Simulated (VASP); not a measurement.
Input of a VASP 6.6.1 run:

POSCAR

```
Te
1.0
    4.9125465927      0.0000000000      0.0000000000
   -2.4562732964      4.2543901465      0.0000000000
    0.0000000000      0.0000000000     10.3551071556
Te
4
Direct
    0.3333333333      0.6666666667      0.4626310874
    0.6666666667      0.3333333333      0.9626310874
    0.6666666667      0.3333333333      0.5373689126
    0.3333333333      0.6666666667      0.0373689126
```

The input INCAR.step1:

```
SYSTEM = Te
PREC = Accurate
ENCUT = 520
ISMEAR = 0
SIGMA = 0.1
LREAL = .FALSE.
LASPH = .TRUE.
NELM = 100
NBANDS = 20
GGA = PE
ALGO = Normal
EDIFF = 1E-4
LWAVE = .TRUE.
LCHARG = .FALSE.
```

INCAR.step2

```
SYSTEM = Te
PREC = Accurate
ENCUT = 520
EDIFF = 1E-7
ISMEAR = 0
SIGMA = 0.1
LREAL = .FALSE.
LASPH = .TRUE.
NELM = 100
ALGO = Normal
ISIF = 2
LWAVE = .FALSE.
LCHARG = .FALSE.
METAGGA = R2SCAN
LMIXTAU = .TRUE.
NBANDS = 20
ISTART = 1
```

The input KPOINTS:

```
Automatic mesh
0
G
  6 6 2
  0 0 0
```

Potentials or basis: VASP PAW PBE potentials, release 64 (Te).

Run with:

```sh
$ cat potpaw_PBE.64/Te/POTCAR > POTCAR
$ cp INCAR.step1 INCAR
$ mpirun -np 1 vasp_std > vasp.out
$ cp INCAR.step2 INCAR
$ mpirun -np 1 vasp_std > vasp.out
```

Task: Predict the band gap on the k mesh.

Result: Zero (bands 12 and 13 overlap by 0.37 eV).

Task: Predict the pressure.

Result: 0.0 GPa.

Caveat: the PAW data sets were made with another functional, which shifts forces and pressure a little; spin-orbit coupling is left out, which moves the levels of the heavy elements.

Time and hardware: the r2SCAN single point behind this (4 atoms in its input) took 2.4 min on one MPI rank of AMD EPYC 9R45 (Zen 5). The host was shared with other jobs, which can slow a run.
